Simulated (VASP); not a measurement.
# Na3C2 (R-3c) in VASP: single point with PBE

Aim: the single point of Na3C2 with PBE.

Everything below comes from runs of VASP 6.6.1. Logs are shortened: lines on timing, memory, paths and dates and some standing lists are left out, and cuts for length are marked.

**1. The cell of the first run**

It takes space group R-3c (No. 167, trigonal). Conventional cell: a = 5.845 Å, b = 5.845 Å, c = 15.957 Å, α = 90.00°, β = 90.00°, γ = 120.00°. Within 3.6 Å of Na (site symmetry 2) lie 4 C at 2.28 to 2.42 Å and 12 Na at 3.10 to 3.52 Å. C (site symmetry 3) has 6 Na at 2.28 to 2.42 Å within 3.0 Å.

**2. Single point, PBE**

INCAR reads:

```
PREC = Accurate
ENCUT = 520
EDIFF = 1E-6
ISMEAR = 0
SIGMA = 0.1
LREAL = False
LASPH = True
NELM = 60
ALGO = Normal
ISIF = 2
LWAVE = False
LCHARG = False
GGA = PE
NBANDS = 40
```

KPOINTS reads:

```
regular mesh
0
Gamma
  6 6 6
```

POSCAR reads:

```
Na3C2
1.0
    2.9223270274      1.6872062959      5.3190740375
   -2.9223270274      1.6872062959      5.3190740375
    0.0000000000     -3.3744125919      5.3190740375
Na C
6 4
Direct
    0.0562500000      0.4437500000      0.7500000000
    0.7500000000      0.0562500000      0.4437500000
    0.4437500000      0.7500000000      0.0562500000
    0.9437500000      0.5562500000      0.2500000000
    0.2500000000      0.9437500000      0.5562500000
    0.5562500000      0.2500000000      0.9437500000
    0.8521800000      0.8521800000      0.8521800000
    0.6478200000      0.6478200000      0.6478200000
    0.1478200000      0.1478200000      0.1478200000
    0.3521800000      0.3521800000      0.3521800000
```

Potentials or basis: VASP PAW PBE potentials, release 64 (Na_pv, C).

Launch:

```console
> cat potpaw_PBE.64/Na_pv/POTCAR potpaw_PBE.64/C/POTCAR > POTCAR
> mpirun -np 1 vasp_std > vasp.out
```

OUTCAR:

```text
PREC = Accurate
   ENCUT = 520
   EDIFF = 1E-6
   ISMEAR = 0
   LREAL = False
   LASPH = True
   NELM = 60
   ISIF = 2
   GGA = PE

 ion  position               nearest neighbor table
   1  0.056  0.444  0.750-   9 2.28  10 2.28   7 2.42   8 2.42
   2  0.750  0.056  0.444-   9 2.28  10 2.28   8 2.42   7 2.42
   3  0.444  0.750  0.056-  10 2.28   9 2.28   7 2.42   8 2.42
   4  0.944  0.556  0.250-   7 2.28   8 2.28   9 2.42  10 2.42
   5  0.250  0.944  0.556-   7 2.28   8 2.28  10 2.42   9 2.42
   6  0.556  0.250  0.944-   8 2.28   7 2.28   9 2.42  10 2.42
   7  0.852  0.852  0.852-   5 2.28   6 2.28   4 2.28   3 2.42   1 2.42   2 2.42
   8  0.648  0.648  0.648-   6 2.28   5 2.28   4 2.28   2 2.42   1 2.42   3 2.42
   9  0.148  0.148  0.148-   2 2.28   3 2.28   1 2.28   6 2.42   4 2.42   5 2.42
  10  0.352  0.352  0.352-   3 2.28   2 2.28   1 2.28   5 2.42   4 2.42   6 2.42

  LATTYP: Found a trigonal (rhomboedric) cell.
 ALAT       =     6.2991435097
 COS(alpha) =     0.5695481095

  Lattice vectors:

 A1 = (   2.9223270274,   1.6872062959,   5.3190740375)
 A2 = (  -2.9223270274,   1.6872062959,   5.3190740375)
 A3 = (   0.0000000000,  -3.3744125919,   5.3190740375)

Analysis of symmetry for initial positions (statically):
=====================================================================
 Subroutine PRICEL returns:
 Original cell was already a primitive cell.

 Routine SETGRP: Setting up the symmetry group for a
 trigonal (rhombohedral) supercell.

 Subroutine GETGRP returns: Found 12 space group operations
 (whereof  6 operations were pure point group operations)
 out of a pool of 12 trial point group operations.

The static configuration has the point symmetry S_6 .
 The point group associated with its full space group is D_3d.

Analysis of symmetry for dynamics (positions and initial velocities):
=====================================================================
 Subroutine PRICEL returns:
 Original cell was already a primitive cell.

 Routine SETGRP: Setting up the symmetry group for a
 trigonal (rhombohedral) supercell.

 Subroutine GETGRP returns: Found 12 space group operations
 (whereof  6 operations were pure point group operations)
 out of a pool of 12 trial point group operations.

The dynamic configuration has the point symmetry S_6 .
 The point group associated with its full space group is D_3d.

 Subroutine INISYM returns: Found 12 space group operations
 (whereof  6 operations are pure point group operations),
 and found     1 'primitive' translations

----------------------------------------------------------------------------------------

                                     Primitive cell

  volume of cell :     157.3564

  direct lattice vectors                    reciprocal lattice vectors
     2.922327027  1.687206296  5.319074038     0.171096525  0.098782625  0.062667549
    -2.922327027  1.687206296  5.319074038    -0.171096525  0.098782625  0.062667549
     0.000000000 -3.374412592  5.319074038     0.000000000 -0.197565250  0.062667549

  length of vectors
     6.299143510  6.299143510  6.299143510     0.207266132  0.207266132  0.207266132

  position of ions in fractional coordinates (direct lattice)
     0.056250000  0.443750000  0.750000000
     0.750000000  0.056250000  0.443750000
     0.443750000  0.750000000  0.056250000
     0.943750000  0.556250000  0.250000000
     0.250000000  0.943750000  0.556250000
     0.556250000  0.250000000  0.943750000
     0.852180000  0.852180000  0.852180000
     0.647820000  0.647820000  0.647820000
     0.147820000  0.147820000  0.147820000
     0.352180000  0.352180000  0.352180000

  ion indices of the primitive-cell ions
   primitive index   ion index
                 1           1
                 2           2
                 3           3
                 4           4
                 5           5
                 6           6
                 7           7
                 8           8
                 9           9
                10          10

----------------------------------------------------------------------------------------

 KPOINTS: regular mesh

Automatic generation of k-mesh.
 Grid dimensions read from file:
 generate k-points for:    6    6    6

 Generating k-lattice:

  Cartesian coordinates                     Fractional coordinates (reciprocal lattice)
     0.028516088  0.016463771  0.010444592     0.166666667  0.000000000  0.000000000
    -0.028516088  0.016463771  0.010444592     0.000000000  0.166666667  0.000000000
     0.000000000 -0.032927542  0.010444592     0.000000000  0.000000000  0.166666667

  Length of vectors
     0.034544355  0.034544355  0.034544355

  Shift w.r.t. Gamma in fractional coordinates (k-lattice)
     0.000000000  0.000000000  0.000000000

 Subroutine IBZKPT returns following result:
 ===========================================

 Found     32 irreducible k-points:

 Following reciprocal coordinates:
            Coordinates               Weight
  0.000000  0.000000  0.000000      1.000000
  0.166667  0.000000 -0.000000      6.000000
  0.333333 -0.000000 -0.000000      6.000000
  0.500000 -0.000000 -0.000000      3.000000
  0.166667  0.166667 -0.000000      6.000000
  0.333333  0.166667 -0.000000     12.000000
[... 16 lines left out ...]
  0.500000  0.500000  0.166667      6.000000
 -0.333333  0.500000  0.166667     12.000000
 [... further k-points ...]
   k-points           NKPTS =     32   k-points in BZ     NKDIM =     32   number of bands    NBANDS=     40
   number of dos      NEDOS =    301   number of ions     NIONS =     10
   total plane-waves  NPLWV = 110592
   dimension x,y,z NGX =    48 NGY =   48 NGZ =   48
   dimension x,y,z NGXF=    96 NGYF=   96 NGZF=   96
   ions per type =               6   4
   NGX,Y,Z   is equivalent  to a cutoff of  12.67, 12.67, 12.67 a.u.
   NGXF,Y,Z  is equivalent  to a cutoff of  25.34, 25.34, 25.34 a.u.
 SYSTEM =  unknown system
   PREC   = accura    normal or accurate (medium, high low for compatibility)
   ISTART =      0    job   : 0-new  1-cont  2-samecut
   ICHARG =      2    charge: 1-file 2-atom 10-const
   ISPIN  =      1    spin polarized calculation?
   LNONCOLLINEAR =      F non collinear calculations
   LSORBIT =      F    spin-orbit coupling
   LASPH  =      T    aspherical Exc in radial PAW
   ENCUT  =  520.0 eV  38.22 Ry    6.18 a.u.  11.71 11.71 11.71*2*pi/ulx,y,z
   NELM   =     60;   NELMIN=  2; NELMDL= -5     # of ELM steps
   EDIFF  = 0.1E-05   stopping-criterion for ELM
   LREAL  =      F    real-space projection
   EDIFFG = 0.1E-04   stopping-criterion for IOM
   NSW    =      0    number of steps for IOM
   IBRION =     -1    ionic relax: 0-MD 1-quasi-New 2-CG
   NFREE  =      0    steps in history (QN), initial steepest desc. (CG)
   ISIF   =      2    stress and relaxation
   ISYM   =      2    0-nonsym 1-usesym 2-fastsym
   POTIM  = 0.5000    time-step for ionic-motion
   TEBEG  =    0.0;   TEEND  =   0.0 temperature during run
   PSTRESS=    0.0 pullay stress
   NELECT =      58.0000    total number of electrons
   NUPDOWN=      -1.0000    fix difference up-down
   EMIN   =  10.00;   EMAX   =-10.00  energy-range for DOS
   EFERMI =   0.00;   METHOD = LEGACY
   ISMEAR =     0;   SIGMA  =   0.10  broadening in eV -4-tet -1-fermi 0-gaus
   EFERMI_NEDOS =   21; number of points for ismear=-14 and -15
   IALGO  =     38    algorithm
   IMIX   =      4    mixing-type and parameters
     AMIX     =   0.40;   BMIX     =  1.00
     AMIX_MAG =   1.60;   BMIX_MAG =  1.00
  volume/ion in A,a.u.               =      15.74       106.19
  Fermi-wavevector in a.u.,A,eV,Ry     =   1.173787  2.218136 18.745788  1.377777
  Thomas-Fermi vector in A             =   2.310195
   LORBIT       =      0    0 simple, 1 ext, 2 COOP (PROOUT), +10 PAW based schemes
   GGA     = PE    functional components
   LHFCALC =     F    Hartree Fock is set to
   AEXX    =    0.0000 exact exchange contribution
   IVDW    =     0    specifies the selected vdW correction
   LEPSILON=     F    determine dielectric tensor
   LRPA    =     F    only Hartree local field effects (RPA)
 non-spin polarized calculation
 Gauss-broadening in eV      SIGMA  =   0.10
  energy-cutoff  :      520.00
  volume of cell :      157.36
 maximum number of plane-waves:      4266
   NGX = 23   NGY = 23   NGZ = 23

 number of electron      57.9999985 magnetization

 Free energy of the ion-electron system (eV)
  ---------------------------------------------------
  ext. energy  EPLUGINS =         0.00000000
  ---------------------------------------------------
  free energy    TOTEN  =       -25.07168596 eV

  energy without entropy =      -25.03124178  energy(sigma->0) =      -25.05146387

 E-fermi :   1.3050     XC(G=0):  -8.8255

 val. band max:        1.2891828621   @ k =   0.3333   0.3333   0.3333
 cond. band min:       1.3061445196   @ k =  -0.3333   0.3333   0.0000
 fundamental gap:      0.0169616575
 Fermi energy:         1.3050018539

 k-point     1 :       0.0000    0.0000    0.0000
  band No.  band energies     occupation
      1     -21.1946      2.00000
      2     -21.1763      2.00000
      3     -21.1597      2.00000
      4     -21.1597      2.00000
      5     -21.1392      2.00000
      6     -21.1392      2.00000
[... 32 lines left out ...]
     39       9.3432      0.00000
     40       9.3432      0.00000

 k-point     2 :       0.1667    0.0000   -0.0000
  band No.  band energies     occupation
      1     -21.1889      2.00000
      2     -21.1798      2.00000
      3     -21.1653      2.00000
      4     -21.1646      2.00000
      5     -21.1521      2.00000
      6     -21.1268      2.00000
[... 935 lines left out ...]
     39       8.5679      0.00000
     40       8.9885      0.00000

 k-point    24 :      -0.3333    0.5000    0.1667
  band No.  band energies     occupation
      1     -21.1790      2.00000
      2     -21.1647      2.00000
      3     -21.1496      2.00000
      4     -21.1476      2.00000
      5     -21.1454      2.00000
      6     -21.1393      2.00000
[... 32 lines left out ...]
     39       8.5122      0.00000
     40       8.9942      0.00000

 [... further k-points ...]
[... 5 lines left out ...]
  --------------------------------------------------------------------------------------
  -------------------------------------------------------------------------------------
  Total       11.6558745     11.6558745      9.3021219      0.0000000     -0.0000000      0.0000000
  in kB      118.6782566    118.6782566     94.7127228      0.0000000     -0.0000000      0.0000000
  external PRESSURE =     110.6897453 kB  Pullay stress =       0.0000000 kB

 VOLUME and BASIS-vectors are now :
 -----------------------------------------------------------------------------
  energy-cutoff  :      520.00
  volume of cell :      157.36
      direct lattice vectors                 reciprocal lattice vectors
     2.922327027  1.687206296  5.319074038     0.171096525  0.098782625  0.062667549
    -2.922327027  1.687206296  5.319074038    -0.171096525  0.098782625  0.062667549
     0.000000000 -3.374412592  5.319074038     0.000000000 -0.197565250  0.062667549

 POSITION                                       TOTAL-FORCE (eV/Angst)
 -----------------------------------------------------------------------------------
     -1.13240     -1.68721      6.64884        -0.088239      0.000000     -0.000000
      2.02736     -0.13709      6.64884         0.044120     -0.076418      0.000000
     -0.89496      1.82429      6.64884         0.044120      0.076418      0.000000
      1.13240      1.68721      9.30838         0.088239      0.000000      0.000000
     -2.02736      0.13709      9.30838        -0.044120      0.076418      0.000000
      0.89496     -1.82429      9.30838        -0.044120     -0.076418      0.000000
      0.00000     -0.00000     13.59843         0.000000      0.000000     -0.980874
      0.00000     -0.00000     10.33741         0.000000     -0.000000      0.980874
      0.00000     -0.00000      2.35880         0.000000     -0.000000      0.980874
      0.00000     -0.00000      5.61981         0.000000      0.000000     -0.980874
 -----------------------------------------------------------------------------------
    total drift:                               -0.000000     -0.000000      0.000000

  FREE ENERGIE OF THE ION-ELECTRON SYSTEM (eV)
  ---------------------------------------------------
  free  energy   TOTEN  =       -25.0716859645 eV

  energy  without entropy=      -25.0312417804  energy(sigma->0) =      -25.05146387
```

Wall time 1.8 min (1 thread of Intel Xeon 6975P-C (Granite Rapids), shared host); peak memory 0.38 GiB.

What came out:

```yaml
Free_energy: -25.0717 eV
Pressure: 11.1 GPa
Largest_force: 0.981 eV/Å
Band_gap_on_the_k_mesh: zero (bands 29 and 30 overlap by 0.56 eV)
```

Forces in eV/Å, atoms in the order of the input:
```
Na  -0.088  0.000  0.000
Na   0.044 -0.076  0.000
Na   0.044  0.076  0.000
Na   0.088  0.000  0.000
Na  -0.044  0.076  0.000
Na  -0.044 -0.076  0.000
C    0.000  0.000 -0.981
C    0.000  0.000  0.981
C    0.000  0.000  0.981
C    0.000  0.000 -0.981
```

Caveat: the cell stands under pressure.
